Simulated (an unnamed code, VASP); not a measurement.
**Two plane-wave programs on Zr3Cl**

File INCAR:

```
SYSTEM = Zr3Cl
PREC = Accurate
ENCUT = 600
EDIFF = 1E-7
ISMEAR = 0
SIGMA = 0.1
LREAL = .False.
LASPH = .True.
NELM = 80
ALGO = Normal
ISIF = 3
LWAVE = .False.
LCHARG = .False.
GGA = PE
IBRION = 2
NSW = 90
EDIFFG = -0.04
```

File KPOINTS:

```
Automatic mesh
0
Gamma
  4 4 4
  0 0 0
```

POSCAR

```
Zr3Cl
1.0
    4.1782405819      0.0000000000      0.0000000000
    0.0000000000      4.1782405819      0.0000000000
    0.0000000000      0.0000000000      4.1782405819
Zr Cl
3 1
Direct
    0.0000000000      0.5000000000      0.5000000000
    0.5000000000      0.0000000000      0.5000000000
    0.5000000000      0.5000000000      0.0000000000
    0.0000000000      0.0000000000      0.0000000000
```

Input for the unnamed code:

```yaml
crystal:
  lattice:
    - [4.1782405819, 0.0, 0.0]
    - [0.0, 4.1782405819, 0.0]
    - [0.0, 0.0, 4.1782405819]
  atoms:
    - { symbol: Zr, position: [0.0, 0.5, 0.5] }
    - { symbol: Zr, position: [0.5, 0.0, 0.5] }
    - { symbol: Zr, position: [0.5, 0.5, 0.0] }
    - { symbol: Cl, position: [0.0, 0.0, 0.0] }
basis:
  ecutwfc: 420
kpoints:
  mp_grid: { grid: [4, 4, 4] }
hamiltonian:
  xc: pbe
scf:
  occupations: { method: gaussian, width: 0.1 }
  lower_state_search: "off"
output:
  forces: true
  stress: true
  eigenvalues: true
relax:
  adjacent_minimum: "off"
  f_tol: 0.04
  max_steps: 70
  cell: { stress_tol: 0.4 }
```

Alike in both runs: task relaxation of cell and atoms; functional PBE; k mesh 4 × 4 × 4; occupations gaussian, width 0.1 eV; no spin polarisation.

|  | VASP | unnamed code |
| --- | --- | --- |
| version | VASP 6.6.1 | unnamed code |
| potentials or method | VASP PAW PBE potentials, release 64 (Zr_sv, Cl), cutoff 600 eV | scalar-relativistic, plane waves, PAW |
| valence electrons in the cell | 43 | 43 |

|  | VASP | unnamed code | unnamed code less VASP |
| --- | --- | --- | --- |
| gap on the k mesh at the Fermi level, each at its own relaxed structure (eV) | none | none | - |
| relaxed volume (Å³/atom) | 21.40 | 21.27 | -0.123 |
| relaxed cell length with the largest relative difference (Å) | 4.407 | 4.398 | -0.0085 |

A gap of «none» marks a metal or a gap that the smearing closes.

The k mesh is coarse, so the values compare programs but aren't converged. Noted on VASP's run: the volume moved by over 15 %.

Run times:

- unnamed code: 5.6 s of wall time on 1 thread of an Arm Neoverse V1, started by `dft run input.yaml --threads 1 --pin off --max-ram 2560MiB --backend cpu --events-out ev --progress --plain --runs-dir out`.

Each time is that of a single run on a shared host, so it is rough. The unnamed code's time covers its whole relaxation, of 4 steps. The unnamed code was a development build.
